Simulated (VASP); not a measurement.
# GaN (n.b) in VASP: single point with PBEsol

Aim: the single point of GaN (n.b) with PBEsol.

Program: VASP 6.6.1. These are calculated values, not measurements. Logs are shortened: lines on timing, memory, paths and dates and some standing lists are left out, and cuts for length are marked.

### Step 1. The cell of the first run

The cell holds a slab with vacuum, 2 atoms: a = 3.162 Å, b = 3.162 Å, c = 21.720 Å, α = 90.00°, β = 90.00°, γ = 120.00°.

### Step 2. Single point, PBEsol

Contents of INCAR:

```
SYSTEM = GaN
  ALGO = Normal
  DIPOL = 0.5 0.5 0.643
  EDIFF = 1E-6
  ENCUT = 520
  GGA = PS
  GGA_COMPAT = .FALSE.
  IDIPOL = 3
  ISIF = 2
  ISMEAR = 0
  LASPH = .TRUE.
  LCHARG = .FALSE.
  LDIPOL = .TRUE.
  LREAL = .FALSE.
  LWAVE = .FALSE.
  NBANDS = 16
  NELM = 120
  NELMDL = -8
  PREC = Accurate
  SIGMA = 0.04
```

Contents of KPOINTS:

```
k-points
0
G
  12 12 1
  0 0 0
```

Contents of POSCAR:

```
GaN
1.0
    3.1615039621      0.0000000000      0.0000000000
   -1.5807519811      2.7379427454      0.0000000000
    0.0000000000      0.0000000000     21.7200000000
Ga N
1 1
Direct
    0.3333333333      0.6666666667      0.6419967562
    0.0000000000      0.0000000000      0.6431201032
```

Potentials or basis: VASP PAW PBE potentials, release 64 (Ga_d, N).

Command:

```sh
> cat potpaw_PBE.64/Ga_d/POTCAR potpaw_PBE.64/N/POTCAR > POTCAR
> mpirun -np 1 vasp_std > vasp.out
```

OUTCAR:

```text
SYSTEM = GaN
   EDIFF = 1E-6
   ENCUT = 520
   GGA = PS
   ISIF = 2
   ISMEAR = 0
   LASPH = .TRUE.
   LREAL = .FALSE.
   NELM = 120
   NELMDL = -8
   PREC = Accurate

 ion  position               nearest neighbor table
   1  0.333  0.667  0.642-   2 1.83   2 1.83   2 1.83
   2  0.000  0.000  0.643-   1 1.83   1 1.83   1 1.83

  LATTYP: Found a hexagonal cell.
 ALAT       =     3.1615039621
 C/A-ratio  =     6.8701479613

  Lattice vectors:

 A1 = (   3.1615039621,   0.0000000000,   0.0000000000)
 A2 = (  -1.5807519811,   2.7379427454,   0.0000000000)
 A3 = (   0.0000000000,   0.0000000000,  21.7200000000)

Analysis of symmetry for initial positions (statically):
=====================================================================
 Subroutine PRICEL returns:
 Original cell was already a primitive cell.

 Routine SETGRP: Setting up the symmetry group for a
 hexagonal supercell.

 Subroutine GETGRP returns: Found  6 space group operations
 (whereof  6 operations were pure point group operations)
 out of a pool of 24 trial point group operations.

The static configuration has the point symmetry C_3v.

Analysis of symmetry for dynamics (positions and initial velocities):
=====================================================================
 Subroutine PRICEL returns:
 Original cell was already a primitive cell.

 Routine SETGRP: Setting up the symmetry group for a
 hexagonal supercell.

 Subroutine GETGRP returns: Found  6 space group operations
 (whereof  6 operations were pure point group operations)
 out of a pool of 24 trial point group operations.

The dynamic configuration has the point symmetry C_3v.

 Subroutine INISYM returns: Found  6 space group operations
 (whereof  6 operations are pure point group operations),
 and found     1 'primitive' translations

----------------------------------------------------------------------------------------

                                     Primitive cell

  volume of cell :     188.0087

  direct lattice vectors                    reciprocal lattice vectors
     3.161503962  0.000000000  0.000000000     0.316305155  0.182618866  0.000000000
    -1.580751981  2.737942745  0.000000000     0.000000000  0.365237732  0.000000000
     0.000000000  0.000000000 21.720000000     0.000000000  0.000000000  0.046040516

  length of vectors
     3.161503962  3.161503962 21.720000000     0.365237732  0.365237732  0.046040516

  position of ions in fractional coordinates (direct lattice)
     0.333333333  0.666666667  0.641996756
     0.000000000  0.000000000  0.643120103

  ion indices of the primitive-cell ions
   primitive index   ion index
                 1           1
                 2           2

----------------------------------------------------------------------------------------

 KPOINTS: k-points

Automatic generation of k-mesh.
 Grid dimensions read from file:
 generate k-points for:   12   12    1

 Generating k-lattice:

  Cartesian coordinates                     Fractional coordinates (reciprocal lattice)
     0.026358763  0.015218239  0.000000000     0.083333333 -0.000000000  0.000000000
     0.000000000  0.030436478  0.000000000     0.000000000  0.083333333  0.000000000
     0.000000000  0.000000000  0.046040516     0.000000000  0.000000000  1.000000000

  Length of vectors
     0.030436478  0.030436478  0.046040516

  Shift w.r.t. Gamma in fractional coordinates (k-lattice)
     0.000000000  0.000000000  0.000000000

 Subroutine IBZKPT returns following result:
 ===========================================

 Found     19 irreducible k-points:

 Following reciprocal coordinates:
            Coordinates               Weight
  0.000000  0.000000  0.000000      1.000000
  0.083333 -0.000000  0.000000      6.000000
  0.166667 -0.000000  0.000000      6.000000
  0.250000  0.000000  0.000000      6.000000
  0.333333 -0.000000  0.000000      6.000000
  0.416667 -0.000000  0.000000      6.000000
[... 11 lines left out ...]
  0.333333  0.250000  0.000000     12.000000
  0.333333  0.333333  0.000000      2.000000
   k-points           NKPTS =     19   k-points in BZ     NKDIM =     19   number of bands    NBANDS=     16
   number of dos      NEDOS =    301   number of ions     NIONS =      2
   total plane-waves  NPLWV =  93312
   dimension x,y,z NGX =    24 NGY =   24 NGZ =  162
   dimension x,y,z NGXF=    48 NGYF=   48 NGZF=  324
   ions per type =               1   1
   NGX,Y,Z   is equivalent  to a cutoff of  12.62, 12.62, 12.40 a.u.
   NGXF,Y,Z  is equivalent  to a cutoff of  25.24, 25.24, 24.80 a.u.
 SYSTEM =  GaN
   PREC   = accura    normal or accurate (medium, high low for compatibility)
   ISTART =      0    job   : 0-new  1-cont  2-samecut
   ICHARG =      2    charge: 1-file 2-atom 10-const
   ISPIN  =      1    spin polarized calculation?
   LNONCOLLINEAR =      F non collinear calculations
   LSORBIT =      F    spin-orbit coupling
   LASPH  =      T    aspherical Exc in radial PAW
   ENCUT  =  520.0 eV  38.22 Ry    6.18 a.u.   5.88  5.88 40.38*2*pi/ulx,y,z
   NELM   =    120;   NELMIN=  2; NELMDL= -8     # of ELM steps
   EDIFF  = 0.1E-05   stopping-criterion for ELM
   LREAL  =      F    real-space projection
   EDIFFG = 0.1E-04   stopping-criterion for IOM
   NSW    =      0    number of steps for IOM
   IBRION =     -1    ionic relax: 0-MD 1-quasi-New 2-CG
   NFREE  =      0    steps in history (QN), initial steepest desc. (CG)
   ISIF   =      2    stress and relaxation
   ISYM   =      2    0-nonsym 1-usesym 2-fastsym
   POTIM  = 0.5000    time-step for ionic-motion
   TEBEG  =    0.0;   TEEND  =   0.0 temperature during run
   PSTRESS=    0.0 pullay stress
   NELECT =      18.0000    total number of electrons
   NUPDOWN=      -1.0000    fix difference up-down
   EMIN   =  10.00;   EMAX   =-10.00  energy-range for DOS
   EFERMI =   0.00;   METHOD = LEGACY
   ISMEAR =     0;   SIGMA  =   0.04  broadening in eV -4-tet -1-fermi 0-gaus
   EFERMI_NEDOS =   21; number of points for ismear=-14 and -15
   IALGO  =     38    algorithm
   IMIX   =      4    mixing-type and parameters
     AMIX     =   0.40;   BMIX     =  1.00
     AMIX_MAG =   1.60;   BMIX_MAG =  1.00
  volume/ion in A,a.u.               =      94.00       634.37
  Fermi-wavevector in a.u.,A,eV,Ry     =   0.748927  1.415267  7.631401  0.560892
  Thomas-Fermi vector in A             =   1.845329
   LORBIT       =      0    0 simple, 1 ext, 2 COOP (PROOUT), +10 PAW based schemes
   GGA     = PS    functional components
   LHFCALC =     F    Hartree Fock is set to
   AEXX    =    0.0000 exact exchange contribution
   IVDW    =     0    specifies the selected vdW correction
   LEPSILON=     F    determine dielectric tensor
   LRPA    =     F    only Hartree local field effects (RPA)
 non-spin polarized calculation
 Gauss-broadening in eV      SIGMA  =   0.04
  energy-cutoff  :      520.00
  volume of cell :      188.01
 maximum number of plane-waves:      5087
 NGX is ok and might be reduce to    24
   NGX = 11   NGY = 11   NGZ = 81

 dipolmoment           0.000000      0.000000     -0.000000 electrons x Angstroem

 number of electron      18.0000006 magnetization

 dipolmoment           0.000000      0.000000      0.007099 electrons x Angstroem

 Free energy of the ion-electron system (eV)
  ---------------------------------------------------
  ext. energy  EPLUGINS =         0.00000000
  ---------------------------------------------------
  free energy    TOTEN  =       -12.25038432 eV

  energy without entropy =      -12.25038432  energy(sigma->0) =      -12.25038432

 E-fermi :  -3.9335     XC(G=0):  -2.0498

 val. band max:       -4.1466395148   @ k =   0.3333   0.3333   0.0000
 cond. band min:      -1.6965703510   @ k =   0.0000   0.0000   0.0000
 fundamental gap:      2.4500691638
 Fermi energy:        -3.9334729218

 k-point     1 :       0.0000    0.0000    0.0000
  band No.  band energies     occupation
      1     -19.5871      2.00000
      2     -17.4414      2.00000
      3     -17.4414      2.00000
      4     -17.1215      2.00000
      5     -17.1215      2.00000
      6     -16.4718      2.00000
[... 8 lines left out ...]
     15       2.9600      0.00000
     16       3.2959      0.00000

 k-point     2 :       0.0833   -0.0000    0.0000
  band No.  band energies     occupation
      1     -19.5275      2.00000
      2     -17.4435      2.00000
      3     -17.4189      2.00000
      4     -17.1317      2.00000
      5     -17.1229      2.00000
      6     -16.4374      2.00000
[... 8 lines left out ...]
     15       3.1207      0.00000
     16       3.3680      0.00000

 k-point     3 :       0.1667   -0.0000    0.0000
  band No.  band energies     occupation
      1     -19.3681      2.00000
      2     -17.4414      2.00000
      3     -17.3564      2.00000
      4     -17.1591      2.00000
      5     -17.1268      2.00000
      6     -16.3280      2.00000
[... 8 lines left out ...]
     15       3.5558      0.00000
     16       3.5867      0.00000

 k-point     4 :       0.2500    0.0000    0.0000
  band No.  band energies     occupation
      1     -19.1646      2.00000
      2     -17.4184      2.00000
      3     -17.2684      2.00000
      4     -17.1956      2.00000
      5     -17.1321      2.00000
      6     -16.1244      2.00000
[... 8 lines left out ...]
     15       3.9359      0.00000
     16       4.1324      0.00000

 k-point     5 :       0.3333   -0.0000    0.0000
  band No.  band energies     occupation
      1     -18.9885      2.00000
      2     -17.3721      2.00000
      3     -17.2308      2.00000
      4     -17.1780      2.00000
      5     -17.1366      2.00000
      6     -15.8119      2.00000
[... 8 lines left out ...]
     15       4.5981      0.00000
     16       4.6868      0.00000

 k-point     6 :       0.4167   -0.0000    0.0000
  band No.  band energies     occupation
      1     -18.8830      2.00000
      2     -17.3260      2.00000
      3     -17.2558      2.00000
      4     -17.1433      2.00000
      5     -17.1061      2.00000
      6     -15.4570      2.00000
[... 8 lines left out ...]
     15       5.4806      0.00000
     16       5.5756      0.00000

 k-point     7 :       0.5000    0.0000    0.0000
  band No.  band energies     occupation
      1     -18.8500      2.00000
      2     -17.3076      2.00000
      3     -17.2646      2.00000
      4     -17.1441      2.00000
      5     -17.0810      2.00000
      6     -15.2817      2.00000
[... 8 lines left out ...]
     15       6.2196      0.00000
     16       6.3482      0.00000

 k-point     8 :       0.0833    0.0833    0.0000
  band No.  band energies     occupation
      1     -19.4178      2.00000
      2     -17.4456      2.00000
      3     -17.3744      2.00000
      4     -17.1501      2.00000
      5     -17.1260      2.00000
      6     -16.3653      2.00000
[... 8 lines left out ...]
     15       3.4326      0.00000
     16       3.5074      0.00000

 k-point     9 :       0.1667    0.0833    0.0000
  band No.  band energies     occupation
      1     -19.2358      2.00000
      2     -17.4377      2.00000
      3     -17.2957      2.00000
      4     -17.1809      2.00000
      5     -17.1317      2.00000
      6     -16.2065      2.00000
[... 8 lines left out ...]
     15       3.7854      0.00000
     16       4.0038      0.00000
[... 77 lines left out ...]
 k-point    14 :       0.2500    0.1667    0.0000
  band No.  band energies     occupation
      1     -18.9204      2.00000
      2     -17.3975      2.00000
      3     -17.2324      2.00000
      4     -17.1541      2.00000
      5     -17.1372      2.00000
      6     -15.6344      2.00000
[... 8 lines left out ...]
     15       4.8807      0.00000
     16       4.9758      0.00000

 k-point    15 :       0.3333    0.1667    0.0000
  band No.  band energies     occupation
      1     -18.8289      2.00000
      2     -17.3619      2.00000
      3     -17.2497      2.00000
      4     -17.1594      2.00000
      5     -17.0974      2.00000
      6     -15.2679      2.00000
[... 8 lines left out ...]
     15       5.7536      0.00000
     16       5.8126      0.00000

 k-point    16 :       0.4167    0.1667    0.0000
  band No.  band energies     occupation
      1     -18.7993      2.00000
      2     -17.3455      2.00000
      3     -17.2558      2.00000
      4     -17.1622      2.00000
      5     -17.0847      2.00000
      6     -15.0951      2.00000
[... 8 lines left out ...]
     15       6.6142      0.00000
     16       6.6992      0.00000

 k-point    17 :       0.2500    0.2500    0.0000
  band No.  band energies     occupation
      1     -18.8216      2.00000
      2     -17.3814      2.00000
      3     -17.2433      2.00000
      4     -17.1659      2.00000
      5     -17.1014      2.00000
      6     -15.2636      2.00000
[... 8 lines left out ...]
     15       5.6348      0.00000
     16       5.7012      0.00000

 k-point    18 :       0.3333    0.2500    0.0000
  band No.  band energies     occupation
      1     -18.7696      2.00000
      2     -17.3656      2.00000
      3     -17.2477      2.00000
      4     -17.1757      2.00000
      5     -17.0889      2.00000
      6     -14.9841      2.00000
[... 8 lines left out ...]
     15       6.5234      0.00000
     16       6.6450      0.00000

 k-point    19 :       0.3333    0.3333    0.0000
  band No.  band energies     occupation
      1     -18.7477      2.00000
      2     -17.3667      2.00000
      3     -17.2447      2.00000
      4     -17.1838      2.00000
      5     -17.0890      2.00000
      6     -14.8671      2.00000
[... 8 lines left out ...]
     15       7.3447      0.00000
     16       7.6939      0.00000

------------------------ aborting loop because EDIFF is reached ----------------------------------------

 vacuum level on the upper side and lower side of the slab       (xc-potential included)         0.068        -0.077

  FORCE on cell =-STRESS in cart. coord.  units (eV):
  Direction    XX          YY          ZZ          XY          YZ          ZX
  --------------------------------------------------------------------------------------
  -------------------------------------------------------------------------------------
  Total        0.6447945      0.6447945     -0.0191988     -0.0000000      0.0000000      0.0000000
  in kB        5.4948268      5.4948268     -0.1636086     -0.0000000      0.0000000      0.0000000
  external PRESSURE =       3.6086817 kB  Pullay stress =       0.0000000 kB

 VOLUME and BASIS-vectors are now :
 -----------------------------------------------------------------------------
  energy-cutoff  :      520.00
  volume of cell :      188.01
      direct lattice vectors                 reciprocal lattice vectors
     3.161503962  0.000000000  0.000000000     0.316305155  0.182618866  0.000000000
    -1.580751981  2.737942745  0.000000000     0.000000000  0.365237732  0.000000000
     0.000000000  0.000000000 21.720000000     0.000000000  0.000000000  0.046040516

 POSITION                                       TOTAL-FORCE (eV/Angst)
 -----------------------------------------------------------------------------------
     -0.00000      1.82530     13.94417         0.000000     -0.000000      0.089785
      0.00000      0.00000     13.96857        -0.000000      0.000000     -0.089785
 -----------------------------------------------------------------------------------
    total drift:                               -0.000005      0.000004     -0.000061

  FREE ENERGIE OF THE ION-ELECTRON SYSTEM (eV)
  ---------------------------------------------------
  free  energy   TOTEN  =       -12.2503843154 eV

  energy  without entropy=      -12.2503843154  energy(sigma->0) =      -12.25038432

 vacuum level on the upper side and lower side of the slab         1.301         1.153
```

It took 2.7 min on 1 thread of AMD EPYC 7R13, shared host; peak memory 0.27 GiB.

Results:

```
Free energy            : -12.2504 eV
Largest force          : 0.090 eV/Å
Band gap on the k mesh : 2.45 eV, indirect (least direct gap 2.65 eV)
```

Forces on the atoms (eV/Å):
```
Ga   0.000  0.000  0.090
N    0.000  0.000 -0.090
```

Caveat: the PAW data sets were made with another functional, which shifts forces and pressure a little.
